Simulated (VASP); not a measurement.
## ScBiO3: single point with LDA

Crystal: ScBiO3.

```
Sc Bi O
1.0
     2.85654    1.64923    4.76892
    -2.85654    1.64923    4.76892
     0.00000   -3.29845    4.76892
Sc Bi O
2 2 6
Cartesian
  0.0000 0.0000 3.1044
  0.0000 0.0000 10.2578
  0.0000 0.0000 -0.3580
  0.0000 0.0000 6.7954
  -1.2139 2.0427 6.6119
  -1.6426 0.3934 8.9964
  1.1621 1.2258 8.9964
  2.3760 0.0299 6.6119
  -1.1621 -2.0726 6.6119
  0.4806 -1.6193 8.9964
```

This cell differs from its parent crystal: atoms displaced along a vibrational mode.

```yaml
Program: VASP 6.6.1
Task: single point
Functional: LDA
Potentials_or_basis: VASP PAW LDA potentials, release 64 (Sc_sv, Bi_d, O)
Cutoff: 600 eV
k_mesh: 6 × 6 × 6
Occupations: gaussian, width 0.01 eV
Spin: no spin polarisation
Dipole_correction: no
Further_INCAR_settings: ALGO = Normal; EDIFF = 1e-06; NBANDS = 55
```

```json
{"Pressure": "-9.5 GPa", "Largest force": "0.664 eV/Å", "Band gap on the k mesh": "2.12 eV (least direct gap 2.20 eV)"}
```

Forces in eV/Å, atoms in the order of the input:
```
Sc   0.000  0.000 -0.062
Sc   0.000  0.000 -0.062
Bi   0.000  0.000  0.664
Bi   0.000  0.000  0.664
O    0.161 -0.556 -0.201
O   -0.161 -0.556 -0.201
O   -0.401  0.418 -0.201
O   -0.562  0.138 -0.201
O    0.401  0.418 -0.201
O    0.562  0.138 -0.201
```

Stress tensor (GPa, compression positive):
```
 -8.50   0.00   0.00
  0.00  -8.50   0.00
  0.00   0.00 -11.38
```

Levels at points of the mesh, in eV from the valence-band top:
```tsv
k point	band 41	band 42	band 43	band 44	band 45	band 46	band 47	band 48
(0.00, 0.00, 0.00)	-0.55	-0.43	-0.41	-0.34	4.07	4.30	4.30	4.51
(0.50, 0.00, 0.00)	-0.92	-0.92	-0.45	-0.45	2.87	2.87	3.94	3.94
(0.50, 0.50, 0.00)	-1.07	-0.80	-0.63	-0.02	2.18	3.17	3.88	4.26
(0.50, 0.50, 0.50)	-0.92	-0.92	-0.15	-0.15	2.12	2.12	5.03	5.03
```

It took 11 min on 1 thread of Intel Xeon 8259CL (shared host), peak memory 0.41 GiB.

Caveat: the cell differs from its parent crystal (atoms displaced along a vibrational mode); the cell stands under tension; spin-orbit coupling is left out, which moves the levels of the heavy elements. A k mesh can miss the band edges.
